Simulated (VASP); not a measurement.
A run of VASP 6.6.1:

The input INCAR:

```
  ALGO = Normal
  DIPOL = 0.5 0.5 0.333
  EDIFF = 1E-6
  ENCUT = 410
  GGA = PS
  GGA_COMPAT = F
  IDIPOL = 3
  ISIF = 2
  ISMEAR = -1
  LASPH = T
  LCHARG = F
  LDIPOL = T
  LREAL = F
  LWAVE = F
  NBANDS = 21
  NELM = 120
  NELMDL = -8
  PREC = Accurate
  SIGMA = 0.02
```

KPOINTS

```
k-points
0
Gamma
  6 6 1
```

Contents of POSCAR:

```
SnGe
1.0
    4.2995321785      0.0000000000      0.0000000000
   -2.1497660893      3.7235040910      0.0000000000
    0.0000000000      0.0000000000     24.6000000000
Sn Ge
1 1
Direct
    0.3333333333      0.6666666667      0.3180850726
    0.6666666667      0.3333333333      0.3485815940
```

Potentials or basis: VASP PAW PBE potentials, release 64 (Sn_d, Ge_d).

The run is started by

```sh
$ cat potpaw_PBE.64/Sn_d/POTCAR potpaw_PBE.64/Ge_d/POTCAR > POTCAR
$ mpirun -np 1 vasp_std > vasp.out
```

Hardware: 1 thread of Intel(R) Xeon(R) Platinum 8259CL CPU @ 2.50GHz (Skylake/Cascade Lake), with other jobs on the host.

**Question.** How long does it take, and how much memory?

**Answer.** Wall time 75 s on 1 thread of Intel(R) Xeon(R) Platinum 8259CL CPU @ 2.50GHz (Skylake/Cascade Lake) (shared host), peak memory 0.36 GiB. Counts: scf iterations 25, k points 7.
